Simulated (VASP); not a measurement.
# Rb3Sn (Fm-3m) in VASP: single point with PBE

Aim: the single point of Rb3Sn with PBE.

Everything below comes from runs of VASP 6.6.1. Logs are shortened: lines on timing, memory, paths and dates and some standing lists are left out, and cuts for length are marked.

## (1) The cell of the first run

Symmetry: Fm-3m, No. 225, cubic system. The conventional cell has a = 9.317 Å, b = 9.317 Å, c = 9.317 Å, α = 90.00°, β = 90.00°, γ = 90.00°. Sn (site symmetry m-3m) has 14 Rb at 4.03 to 4.66 Å within 5.3 Å. Rb (site symmetry m-3m) has 8 Rb at 4.03 Å and 6 Sn at 4.66 Å within 5.3 Å. Within 5.3 Å of Rb (site symmetry -43m) lie 10 Rb at 4.03 to 4.66 Å and 4 Sn at 4.03 Å.

## (2) Single point, PBE

Input file INCAR:

```
PREC     = Accurate       # precision mode
ENCUT    = 500            # plane-wave cutoff, eV
EDIFF    = 1E-6           # SCF threshold, eV
ISMEAR   = 1              # smearing method
SIGMA    = 0.2            # smearing width, eV
LREAL    = F              # projectors in reciprocal space
LASPH    = T              # aspherical terms in the spheres
NELM     = 120            # most SCF steps
ALGO     = Normal         # electronic algorithm
ISIF     = 2              # what is computed and relaxed
LWAVE    = F              # write WAVECAR
LCHARG   = F              # write CHGCAR
GGA      = PE             # functional
NBANDS   = 28             # bands
GGA_COMPAT= F
```

Input file KPOINTS:

```
Automatic mesh
0
Gamma
  5 5 5
```

Input file POSCAR:

```
Rb3Sn
1.0
    0.0000000000      4.6585840000      4.6585840000
    4.6585840000      0.0000000000      4.6585840000
    4.6585840000      4.6585840000      0.0000000000
Sn Rb
1 3
Direct
    0.0000000000      0.0000000000      0.0000000000
    0.5000000000      0.5000000000      0.5000000000
    0.7500000000      0.7500000000      0.7500000000
    0.2500000000      0.2500000000      0.2500000000
```

Potentials or basis: VASP PAW PBE potentials, release 64 (Sn_d, Rb_sv).

Run with:

```
$ cat potpaw_PBE.64/Sn_d/POTCAR potpaw_PBE.64/Rb_sv/POTCAR > POTCAR
$ mpirun -np 1 vasp_std > vasp.out
```

OUTCAR:

```text
PREC = Accurate
   ENCUT = 500
   EDIFF = 1E-6
   ISMEAR = 1
   LREAL = F
   LASPH = T
   NELM = 120
   ISIF = 2
   GGA = PE

 ion  position               nearest neighbor table
   1  0.000  0.000  0.000-   3 4.03   3 4.03   3 4.03   3 4.03   4 4.03   4 4.03   4 4.03   4 4.03
                             2 4.66   2 4.66   2 4.66   2 4.66   2 4.66   2 4.66
   2  0.500  0.500  0.500-   4 4.03   4 4.03   4 4.03   3 4.03   4 4.03   3 4.03   3 4.03   3 4.03
                             1 4.66   1 4.66   1 4.66   1 4.66   1 4.66   1 4.66
   3  0.750  0.750  0.750-   2 4.03   2 4.03   2 4.03   1 4.03   2 4.03   1 4.03   1 4.03   1 4.03
                             4 4.66   4 4.66   4 4.66   4 4.66   4 4.66   4 4.66
   4  0.250  0.250  0.250-   1 4.03   1 4.03   1 4.03   1 4.03   2 4.03   2 4.03   2 4.03   2 4.03
                             3 4.66   3 4.66   3 4.66   3 4.66   3 4.66   3 4.66

  LATTYP: Found a face centered cubic cell.
 ALAT       =     9.3171680000

  Lattice vectors:

 A1 = (   0.0000000000,   4.6585840000,   4.6585840000)
 A2 = (   4.6585840000,   0.0000000000,   4.6585840000)
 A3 = (   4.6585840000,   4.6585840000,   0.0000000000)

Analysis of symmetry for initial positions (statically):
=====================================================================
 Subroutine PRICEL returns:
 Original cell was already a primitive cell.

 Routine SETGRP: Setting up the symmetry group for a
 face centered cubic supercell.

 Subroutine GETGRP returns: Found 48 space group operations
 (whereof 48 operations were pure point group operations)
 out of a pool of 48 trial point group operations.

The static configuration has the point symmetry O_h .

Analysis of symmetry for dynamics (positions and initial velocities):
=====================================================================
 Subroutine PRICEL returns:
 Original cell was already a primitive cell.

 Routine SETGRP: Setting up the symmetry group for a
 face centered cubic supercell.

 Subroutine GETGRP returns: Found 48 space group operations
 (whereof 48 operations were pure point group operations)
 out of a pool of 48 trial point group operations.

The dynamic configuration has the point symmetry O_h .

 Subroutine INISYM returns: Found 48 space group operations
 (whereof 48 operations are pure point group operations),
 and found     1 'primitive' translations

----------------------------------------------------------------------------------------

                                     Primitive cell

  volume of cell :     202.2050

  direct lattice vectors                    reciprocal lattice vectors
     0.000000000  4.658584000  4.658584000    -0.107328751  0.107328751  0.107328751
     4.658584000  0.000000000  4.658584000     0.107328751 -0.107328751  0.107328751
     4.658584000  4.658584000  0.000000000     0.107328751  0.107328751 -0.107328751

  length of vectors
     6.588232674  6.588232674  6.588232674     0.185898849  0.185898849  0.185898849

  position of ions in fractional coordinates (direct lattice)
     0.000000000  0.000000000  0.000000000
     0.500000000  0.500000000  0.500000000
     0.750000000  0.750000000  0.750000000
     0.250000000  0.250000000  0.250000000

  ion indices of the primitive-cell ions
   primitive index   ion index
                 1           1
                 2           2
                 3           3
                 4           4

----------------------------------------------------------------------------------------

 KPOINTS: Automatic mesh

Automatic generation of k-mesh.
 Grid dimensions read from file:
 generate k-points for:    5    5    5

 Generating k-lattice:

  Cartesian coordinates                     Fractional coordinates (reciprocal lattice)
    -0.021465750  0.021465750  0.021465750     0.200000000  0.000000000  0.000000000
     0.021465750 -0.021465750  0.021465750     0.000000000  0.200000000  0.000000000
     0.021465750  0.021465750 -0.021465750     0.000000000  0.000000000  0.200000000

  Length of vectors
     0.037179770  0.037179770  0.037179770

  Shift w.r.t. Gamma in fractional coordinates (k-lattice)
     0.000000000  0.000000000  0.000000000

 Subroutine IBZKPT returns following result:
 ===========================================

 Found     10 irreducible k-points:

 Following reciprocal coordinates:
            Coordinates               Weight
  0.000000  0.000000  0.000000      1.000000
  0.200000  0.000000  0.000000      8.000000
  0.400000  0.000000  0.000000      8.000000
  0.200000  0.200000  0.000000      6.000000
  0.400000  0.200000  0.000000     24.000000
 -0.400000  0.200000  0.000000     24.000000
 -0.200000  0.200000  0.000000     12.000000
  0.400000  0.400000  0.000000      6.000000
 -0.400000  0.400000  0.000000     12.000000
 -0.400000  0.400000  0.200000     24.000000
   k-points           NKPTS =     10   k-points in BZ     NKDIM =     10   number of bands    NBANDS=     28
   number of dos      NEDOS =    301   number of ions     NIONS =      4
   total plane-waves  NPLWV = 110592
   dimension x,y,z NGX =    48 NGY =   48 NGZ =   48
   dimension x,y,z NGXF=    96 NGYF=   96 NGZF=   96
   ions per type =               1   3
   NGX,Y,Z   is equivalent  to a cutoff of  12.11, 12.11, 12.11 a.u.
   NGXF,Y,Z  is equivalent  to a cutoff of  24.22, 24.22, 24.22 a.u.
 SYSTEM =  unknown system
   PREC   = accura    normal or accurate (medium, high low for compatibility)
   ISTART =      0    job   : 0-new  1-cont  2-samecut
   ICHARG =      2    charge: 1-file 2-atom 10-const
   ISPIN  =      1    spin polarized calculation?
   LNONCOLLINEAR =      F non collinear calculations
   LSORBIT =      F    spin-orbit coupling
   LASPH  =      T    aspherical Exc in radial PAW
   ENCUT  =  500.0 eV  36.75 Ry    6.06 a.u.  12.01 12.01 12.01*2*pi/ulx,y,z
   NELM   =    120;   NELMIN=  2; NELMDL= -5     # of ELM steps
   EDIFF  = 0.1E-05   stopping-criterion for ELM
   LREAL  =      F    real-space projection
   EDIFFG = 0.1E-04   stopping-criterion for IOM
   NSW    =      0    number of steps for IOM
   IBRION =     -1    ionic relax: 0-MD 1-quasi-New 2-CG
   NFREE  =      0    steps in history (QN), initial steepest desc. (CG)
   ISIF   =      2    stress and relaxation
   ISYM   =      2    0-nonsym 1-usesym 2-fastsym
   POTIM  = 0.5000    time-step for ionic-motion
   TEBEG  =    0.0;   TEEND  =   0.0 temperature during run
   PSTRESS=    0.0 pullay stress
   NELECT =      41.0000    total number of electrons
   NUPDOWN=      -1.0000    fix difference up-down
   EMIN   =  10.00;   EMAX   =-10.00  energy-range for DOS
   EFERMI =   0.00;   METHOD = LEGACY
   ISMEAR =     1;   SIGMA  =   0.20  broadening in eV -4-tet -1-fermi 0-gaus
   EFERMI_NEDOS =   21; number of points for ismear=-14 and -15
   IALGO  =     38    algorithm
   IMIX   =      4    mixing-type and parameters
     AMIX     =   0.40;   BMIX     =  1.00
     AMIX_MAG =   1.60;   BMIX_MAG =  1.00
  volume/ion in A,a.u.               =      50.55       341.14
  Fermi-wavevector in a.u.,A,eV,Ry     =   0.961772  1.817486 12.585466  0.925006
  Thomas-Fermi vector in A             =   2.091173
   LORBIT       =      0    0 simple, 1 ext, 2 COOP (PROOUT), +10 PAW based schemes
   GGA     = PE    functional components
   LHFCALC =     F    Hartree Fock is set to
   AEXX    =    0.0000 exact exchange contribution
   IVDW    =     0    specifies the selected vdW correction
   LEPSILON=     F    determine dielectric tensor
   LRPA    =     F    only Hartree local field effects (RPA)
 non-spin polarized calculation
 Methfessel and Paxton  Order N= 1 SIGMA  =   0.20
  energy-cutoff  :      500.00
  volume of cell :      202.20
 maximum number of plane-waves:      5142
   NGX = 25   NGY = 25   NGZ = 25

 number of electron      41.0000005 magnetization

 Free energy of the ion-electron system (eV)
  ---------------------------------------------------
  ext. energy  EPLUGINS =         0.00000000
  ---------------------------------------------------
  free energy    TOTEN  =        -6.60186332 eV

  energy without entropy =       -6.55374113  energy(sigma->0) =       -6.58582259

 E-fermi :   1.3661     XC(G=0):  -7.1671

 val. band max:        1.3446507102   @ k =   0.2000   0.0000   0.0000
 cond. band min:       1.3787333157   @ k =   0.4000   0.2000   0.0000
 fundamental gap:      0.0340826055
 Fermi energy:         1.3660814235

 k-point     1 :       0.0000    0.0000    0.0000
  band No.  band energies     occupation
      1     -27.3478      2.00000
      2     -26.5920      2.00000
      3     -26.5811      2.00000
      4     -19.1076      2.00000
      5     -19.1076      2.00000
      6     -19.1076      2.00000
[... 20 lines left out ...]
     27       4.3154     -0.00000
     28       5.9838      0.00000

 k-point     2 :       0.2000    0.0000    0.0000
  band No.  band energies     occupation
      1     -27.3475      2.00000
      2     -26.5912      2.00000
      3     -26.5822      2.00000
      4     -19.1076      2.00000
      5     -19.1076      2.00000
      6     -19.1075      2.00000
[... 20 lines left out ...]
     27       4.3521     -0.00000
     28       5.1959     -0.00000

 k-point     3 :       0.4000    0.0000    0.0000
  band No.  band energies     occupation
      1     -27.3469      2.00000
      2     -26.5888      2.00000
      3     -26.5853      2.00000
      4     -19.1075      2.00000
      5     -19.1075      2.00000
      6     -19.1074      2.00000
[... 20 lines left out ...]
     27       4.4713     -0.00000
     28       4.7155     -0.00000

 k-point     4 :       0.2000    0.2000    0.0000
  band No.  band energies     occupation
      1     -27.3473      2.00000
      2     -26.5911      2.00000
      3     -26.5825      2.00000
      4     -19.1075      2.00000
      5     -19.1075      2.00000
      6     -19.1075      2.00000
[... 20 lines left out ...]
     27       4.5037     -0.00000
     28       5.4285      0.00000

 k-point     5 :       0.4000    0.2000    0.0000
  band No.  band energies     occupation
      1     -27.3468      2.00000
      2     -26.5896      2.00000
      3     -26.5845      2.00000
      4     -19.1075      2.00000
      5     -19.1075      2.00000
      6     -19.1074      2.00000
[... 20 lines left out ...]
     27       4.7091     -0.00000
     28       5.0858     -0.00000

 k-point     6 :      -0.4000    0.2000    0.0000
  band No.  band energies     occupation
      1     -27.3466      2.00000
      2     -26.5875      2.00000
      3     -26.5868      2.00000
      4     -19.1075      2.00000
      5     -19.1075      2.00000
      6     -19.1074      2.00000
[... 20 lines left out ...]
     27       4.6455     -0.00000
     28       4.9095     -0.00000

 k-point     7 :      -0.2000    0.2000    0.0000
  band No.  band energies     occupation
      1     -27.3470      2.00000
      2     -26.5900      2.00000
      3     -26.5839      2.00000
      4     -19.1075      2.00000
      5     -19.1075      2.00000
      6     -19.1075      2.00000
[... 20 lines left out ...]
     27       4.6654     -0.00000
     28       4.8465     -0.00000

 k-point     8 :       0.4000    0.4000    0.0000
  band No.  band energies     occupation
      1     -27.3466      2.00000
      2     -26.5896      2.00000
      3     -26.5848      2.00000
      4     -19.1075      2.00000
      5     -19.1075      2.00000
      6     -19.1074      2.00000
[... 20 lines left out ...]
     27       4.9033     -0.00000
     28       5.5497      0.00000

 k-point     9 :      -0.4000    0.4000    0.0000
  band No.  band energies     occupation
      1     -27.3464      2.00000
      2     -26.5886      2.00000
      3     -26.5860      2.00000
      4     -19.1075      2.00000
      5     -19.1075      2.00000
      6     -19.1074      2.00000
[... 20 lines left out ...]
     27       5.0761     -0.00000
     28       5.2102     -0.00000

 k-point    10 :      -0.4000    0.4000    0.2000
  band No.  band energies     occupation
      1     -27.3465      2.00000
      2     -26.5882      2.00000
      3     -26.5862      2.00000
      4     -19.1075      2.00000
      5     -19.1075      2.00000
      6     -19.1074      2.00000
[... 20 lines left out ...]
     27       4.8787     -0.00000
     28       5.1574     -0.00000

------------------------ aborting loop because EDIFF is reached ----------------------------------------

  FORCE on cell =-STRESS in cart. coord.  units (eV):
  Direction    XX          YY          ZZ          XY          YZ          ZX
  --------------------------------------------------------------------------------------
  -------------------------------------------------------------------------------------
  Total        0.0168874      0.0168874      0.0168874      0.0000000     -0.0000000      0.0000000
  in kB        0.1338079      0.1338079      0.1338079      0.0000000     -0.0000000      0.0000000
  external PRESSURE =       0.1338079 kB  Pullay stress =       0.0000000 kB

 VOLUME and BASIS-vectors are now :
 -----------------------------------------------------------------------------
  energy-cutoff  :      500.00
  volume of cell :      202.20
      direct lattice vectors                 reciprocal lattice vectors
     0.000000000  4.658584000  4.658584000    -0.107328751  0.107328751  0.107328751
     4.658584000  0.000000000  4.658584000     0.107328751 -0.107328751  0.107328751
     4.658584000  4.658584000  0.000000000     0.107328751  0.107328751 -0.107328751

 POSITION                                       TOTAL-FORCE (eV/Angst)
 -----------------------------------------------------------------------------------
      0.00000      0.00000      0.00000         0.000000      0.000000      0.000000
      4.65858      4.65858      4.65858         0.000000      0.000000      0.000000
      6.98788      6.98788      6.98788         0.000000      0.000000      0.000000
      2.32929      2.32929      2.32929        -0.000000     -0.000000     -0.000000
 -----------------------------------------------------------------------------------
    total drift:                               -0.000000     -0.000000     -0.000000

  FREE ENERGIE OF THE ION-ELECTRON SYSTEM (eV)
  ---------------------------------------------------
  free  energy   TOTEN  =        -6.6018633165 eV

  energy  without entropy=       -6.5537411337  energy(sigma->0) =       -6.58582259
```

It took 53 s on 1 thread of Intel Xeon (Emerald Rapids), shared host; peak memory 0.33 GiB.

What came out:

```
Free energy            : -6.6019 eV
Pressure               : 0.0 GPa
Band gap on the k mesh : zero (an odd number of electrons rules out a gap without spin polarisation)
```

Levels at points of the mesh, in eV from the Fermi level:
```
           k point  band 17  band 18  band 19  band 20  band 21  band 22  band 23  band 24
(0.00, 0.00, 0.00)   -12.01    -6.03     0.02     0.02     0.02     0.07     1.95     1.95
```

Caveat: spin-orbit coupling is left out, which moves the levels of the heavy elements.

The gap in the log of VASP goes by the Fermi energy; the results here count the filled bands.